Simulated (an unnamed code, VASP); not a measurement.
# One calculation of GaN, two programs

The input INCAR:

```
SYSTEM = GaN
PREC = Accurate ; ENCUT = 520
EDIFF = 1E-7 ; ISMEAR = -1
SIGMA = 0.05 ; LREAL = .FALSE.
LASPH = .TRUE. ; NELM = 80
ALGO = Normal ; ISIF = 2
LWAVE = .FALSE. ; LCHARG = .FALSE.
GGA = PE ; NBANDS = 16
```

KPOINTS

```
regular mesh
0
G
  10 10 10
  0 0 0
```

The input POSCAR:

```
GaN
1.0
    2.9806400000      0.0000000000      0.0000000000
   -1.4903200000      2.5813100000      0.0000000000
    0.0000000000      0.0000000000      2.6833700000
Ga N
1 1
Direct
    0.6529460000      0.3241240000      0.4761810000
   -0.0209060000     -0.0123390000      0.0056850000
```

Contents of input.yaml:

```yaml
crystal:
  lattice:
    - [2.98064, 0.0, 0.0]
    - [-1.49032, 2.58131, 0.0]
    - [0.0, 0.0, 2.68337]
  atoms:
    - { symbol: Ga, position: [0.652946, 0.324124, 0.476181] }
    - { symbol: "N", position: [-0.020906, -0.012339, 0.005685] }
hamiltonian:
  xc: pbe
  pseudopotentials: { kind: paw }
kpoints:
  mp_grid: { grid: [10, 10, 10] }
scf:
  occupations: { method: fermi_dirac, width: 0.05 }
output:
  forces: true
  stress: true
  eigenvalues: true
```

Change from the starting cell: atoms moved at random, drawn with an rms of 0.05 Å.

Alike in both runs: task single point; functional PBE; k mesh 10 × 10 × 10; occupations fermi-dirac, width 0.05 eV; no spin polarisation.

|  | VASP | unnamed code |
| --- | --- | --- |
| version | VASP 6.6.1 | unnamed code |
| potentials or method | VASP PAW PBE potentials, release 64 (Ga_d, N) | unnamed-code PAW |
| plane-wave cutoff (eV) | 520 | 420 |
| valence electrons in the cell | 18 | 18 |

|  | VASP | unnamed code | unnamed code less VASP |
| --- | --- | --- | --- |
| gap on the k mesh at the Fermi level (eV) | none | none | - |
| pressure (GPa) | 1.3 | 0.6 | -0.67 |
| traceless stress, the component that is largest in VASP (GPa) | -0.28 | -0.28 | -0.004 |
| rms of the force components (eV/Å) | 0.055 | 0.059 | +0.0040 |

Atom by atom the forces differ by 0.006 eV/Å (rms over components). A gap of «none» marks a metal or a gap that the smearing closes.

How long it took:

|  | VASP | unnamed code |
| --- | --- | --- |
| wall time | not given | 10 s |
| run on | 1 core | 2 threads |
| processor | AMD EPYC 7R43 (Zen 3) | Intel Xeon at 2.5 GHz (Skylake/Cascade Lake) |
| launch command | `mpirun -np 1 vasp_std > vasp.out` | `dft run input.yaml --threads 2 --pin off --max-ram 5632MiB --backend cpu --events-out ev --progress --plain --runs-dir out` |

Each run was timed once on a host shared with other jobs, which can slow it. A time includes anything else that the run computed. The unnamed code was a development build. These times show the scale of the cost.
